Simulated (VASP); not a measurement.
The system is Mn.

```
Mn
1.0
     4.04933    0.00000    0.00000
    -2.02467    3.50682    0.00000
     0.00000    0.00000    2.48224
Mn
3
Cartesian
  0.0000 0.0000 0.0000
  0.0000 2.3379 1.2411
  2.0247 1.1689 1.2411
```

This isn't the form of Mn at room conditions, which is a 58-atom cubic cell.

- Program: VASP 6.6.1
- Task: relaxation of cell and atoms
- Functional: PBEsol
- Potentials or basis: VASP PAW PBE potentials, release 64 (Mn_pv)
- Cutoff: 600 eV
- k mesh: 9 × 9 × 13
- Occupations: fermi-dirac, width 0.1 eV
- Spin: no spin polarisation

At the start: pressure -28.3 GPa; volume 11.75 Å³/atom.

Problem. Where does the relaxation end?

Solution. Over 9 steps the energy falls by 138.6 meV/atom and the volume is 10.39 Å³/atom (-11.5 %); space group P6/mmm (No. 191, to 0.1 Å) before and after.

Step by step:
| step | energy change (eV) | largest force (eV/Å) | pressure (GPa) | volume (Å³) |
| --- | --- | --- | --- | --- |
| 1 | 0.0000 | 0.0000 | -28.27 | 35.25 |
| 2 | 0.8861 | 0.0000 | 90.15 | 25.69 |
| 3 | -0.4109 | 0.0000 | -1.86 | 31.37 |
| 4 | -0.4123 | 0.0000 | -0.23 | 31.20 |
| 5 | -0.4123 | 0.0000 | 0.53 | 31.12 |
| 6 | -0.4159 | 0.0000 | 0.36 | 31.15 |
| 7 | -0.4159 | 0.0000 | 0.37 | 31.15 |
| 8 | -0.4159 | 0.0000 | -0.55 | 31.24 |
| 9 | -0.4159 | 0.0000 | 0.01 | 31.18 |

Final structure:
```xyz
3
Lattice="3.8573 0.0000 0.0000 -1.9286 3.3405 0.0000 0.0000 0.0000 2.4202" Properties=species:S:1:pos:R:3 pbc="T T T"
Mn    0.0000    0.0000    0.0000
Mn    0.0000    2.2270    1.2101
Mn    1.9286    1.1135    1.2101
```

Caveat: the highest band is partly filled, so the run has too few bands; the PAW data sets were made with another functional, which shifts forces and pressure a little; the run has no spin polarisation.

Cost: the PBEsol cell relaxation behind this (3 atoms in its input) took 4.1 min of wall time on one MPI rank of Intel Xeon Platinum 8488C (Sapphire Rapids). Command: `mpirun -np 1 vasp_std > vasp.out`. The host was shared with other jobs, which can slow a run.
